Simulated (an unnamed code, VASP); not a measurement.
**AlAs in VASP and in the unnamed code**

```
Al As
1.0
     3.98032    0.00000    0.00000
     0.00000    5.62902    0.00000
     0.00000    0.00000   24.95080
Al As
6 6
Cartesian
  1.9902 2.8145 7.5000
  0.0000 0.0000 9.4902
  1.9902 2.8145 11.4803
  0.0000 0.0000 13.4705
  1.9902 2.8145 15.4606
  0.0000 0.0000 17.4508
  0.0000 4.2218 7.5000
  1.9902 1.4073 9.4902
  0.0000 4.2218 11.4803
  1.9902 1.4073 13.4705
  0.0000 4.2218 15.4606
  1.9902 1.4073 17.4508
```

Alike in both runs: task relaxation of the atoms; functional LDA; k mesh 7 × 5 × 1; occupations gaussian, width 0.05 eV; no spin polarisation.

|  | VASP | unnamed code |
| --- | --- | --- |
| version | VASP 6.6.1 | unnamed code |
| potentials or method | VASP PAW LDA potentials, release 64 (Al, As) | scalar-relativistic, plane waves, PAW |
| plane-wave cutoff (eV) | 450 | 420 |
| valence electrons in the cell | 48 | 108 |

```csv
,VASP,unnamed code,unnamed code less VASP
"gap on the k mesh at the Fermi level, each at its own relaxed structure (eV)",0.95,0.98,+0.033
```

LDA's correlation is that of Perdew and Zunger in VASP and of Perdew and Wang (1992) in the unnamed code. VASP's potentials hold 48 valence electrons a cell and the unnamed code's 108, so a difference there can come from the potentials and not from the codes.

How long it took:

- unnamed code: 85 s of wall time on 4 threads of an Arm Neoverse V1, started by `dft run input.yaml --threads 4 --pin off --max-ram 8192MiB --backend cpu --events-out ev --progress --plain --runs-dir out`.

Each run was timed once on a shared host, so it is rough. The unnamed code's time covers its whole relaxation, of 6 steps. The unnamed code was a development build. These times show the scale of the cost.
